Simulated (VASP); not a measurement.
## Rh: single point with LDA

Crystal: Rh.

```
Rh
1.0
     0.00000    1.92576    1.92576
     1.92576    0.00000    1.92576
     1.92576    1.92576    0.00000
Rh
1
Direct
  0.00000 0.00000 0.00000
```

- Program: VASP 6.6.1
- Task: single point
- Functional: LDA
- Potentials or basis: VASP PAW LDA potentials, release 64 (Rh_pv)
- Cutoff: 520 eV
- k mesh: 24 × 24 × 24
- Occupations: fermi-dirac, width 0.05 eV
- Spin: collinear spin, ferromagnetic start
- Starting moments: [1.0] μB

* Pressure: -19.5 GPa
* Net moment: 0.00 μB per cell
* Valence electrons inside the program's atomic spheres: Rh 13.72

Levels at points of the mesh, in eV from the Fermi level:
Spin up:
| k point | band 5 | band 6 | band 7 | band 8 | band 9 | band 10 |
| --- | --- | --- | --- | --- | --- | --- |
| (0.00, 0.00, 0.00) | -2.93 | -2.93 | -2.93 | -0.93 | -0.93 | 15.98 |
| (0.50, 0.00, 0.00) | -2.99 | -2.99 | 0.54 | 0.54 | 0.74 | 8.20 |
| (0.50, 0.50, 0.00) | -5.65 | 0.53 | 0.92 | 0.92 | 3.16 | 11.76 |
Spin down:
| k point | band 4 | band 5 | band 6 | band 7 | band 8 | band 9 | band 10 | band 11 |
| --- | --- | --- | --- | --- | --- | --- | --- | --- |
| (0.00, 0.00, 0.00) | -7.74 | -2.93 | -2.93 | -2.93 | -0.93 | -0.93 | 15.98 | 20.45 |
| (0.50, 0.00, 0.00) | -5.85 | -2.99 | -2.99 | 0.54 | 0.54 | 0.74 | 8.20 | 15.48 |
| (0.50, 0.50, 0.00) | -5.98 | -5.65 | 0.53 | 0.93 | 0.93 | 3.16 | 11.76 | 12.99 |

Wall time 88 s on 1 thread of Intel(R) Xeon(R) Platinum 8488C (Sapphire Rapids), with other jobs on the host, peak memory 0.24 GiB.

Caveat: the cell stands under tension.
